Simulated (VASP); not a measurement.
Wanted: the native input for a VASP 6.6.1 run.

| Property | Result |
| --- | --- |
| Task | G0W0 quasiparticle levels |
| Functional | PBE |
| Potentials or basis | VASP PAW PBE potentials, release 64 (In_d_GW, P_GW) |
| Cutoff | 500 eV |
| k mesh | 6 × 6 × 6 |
| Occupations | gaussian, width 0.01 eV |
| Spin | no spin polarisation |
| Dipole correction | no |
| GW scheme | G0W0 |
| GW iterations | 1 |
| Cutoff of the response function | 200 |
| Frequency points | 96 |
| Empty bands | 548 |
| Further INCAR settings | ALGO = EVGW0; EDIFF = 1e-08; NBANDS = 557 |

InP:

```
CELL_PARAMETERS angstrom
0.00000 2.95379 2.95379
2.95379 0.00000 2.95379
2.95379 2.95379 0.00000
ATOMIC_POSITIONS crystal
In 0.00000 0.00000 0.00000
P 0.25000 0.25000 0.25000
```

The input as run:

POSCAR

```
InP
1.0
    0.0000000000      2.9537876425      2.9537876425
    2.9537876425      0.0000000000      2.9537876425
    2.9537876425      2.9537876425      0.0000000000
In P
1 1
Direct
    0.0000000000      0.0000000000      0.0000000000
    0.2500000000      0.2500000000      0.2500000000
```

INCAR.step1

```
ALGO = Normal
EDIFF = 1E-8
ENCUT = 500
GGA = PE
ISMEAR = 0
LASPH = True
LCHARG = False
LREAL = False
LWAVE = True
NELM = 60
PREC = Accurate
SIGMA = 0.01
```

INCAR.step2

```
ALGO = Exact
EDIFF = 1E-8
ENCUT = 500
GGA = PE
ISMEAR = 0
ISTART = 1
LASPH = True
LCHARG = False
LOPTICS = True
LREAL = False
LWAVE = True
NBANDS = 557
NELM = 1
PREC = Accurate
SIGMA = 0.01
```

INCAR.step3

```
ALGO = EVGW0
EDIFF = 1E-8
ENCUT = 500
ENCUTGW = 200
GGA = PE
ISMEAR = 0
ISTART = 1
LASPH = True
LCHARG = False
LREAL = False
LWAVE = False
NBANDS = 557
NBANDSGW = 17
NELMGW = 1
NOMEGA = 96
OMEGAMAX = 20
PREC = Accurate
PRECFOCK = Fast
SIGMA = 0.01
```

KPOINTS

```
k-points
0
Gamma
  6 6 6
```

Potentials or basis: VASP PAW PBE potentials, release 64 (In_d_GW, P_GW).

Run with:

```console
$ cat potpaw_PBE.64/In_d_GW/POTCAR potpaw_PBE.64/P_GW/POTCAR > POTCAR
$ cp INCAR.step1 INCAR
$ mpirun -np 1 vasp_std > vasp.out
$ cp INCAR.step2 INCAR
$ mpirun -np 1 vasp_std > vasp.out
$ cp INCAR.step3 INCAR
$ mpirun -np 1 vasp_std > vasp.out
```

It gave:

```yaml
Quasiparticle_gap: 1.11 eV
Least_direct_quasiparticle_gap: 1.11 eV
Band_gap_of_the_starting_levels_on_the_mesh: 0.58 eV
Least_direct_gap_of_the_starting_levels_on_the_mesh: 0.58 eV
```

Caveat: bands, screening cutoff and mesh are small and nothing is extrapolated, so the quasiparticle values aren't converged; spin-orbit coupling is left out, which moves the levels of the heavy elements.

Wall time 76 min on 1 thread of Intel(R) Xeon(R) 6975P-C (Granite Rapids), on a shared host, peak memory 3.6 GiB.
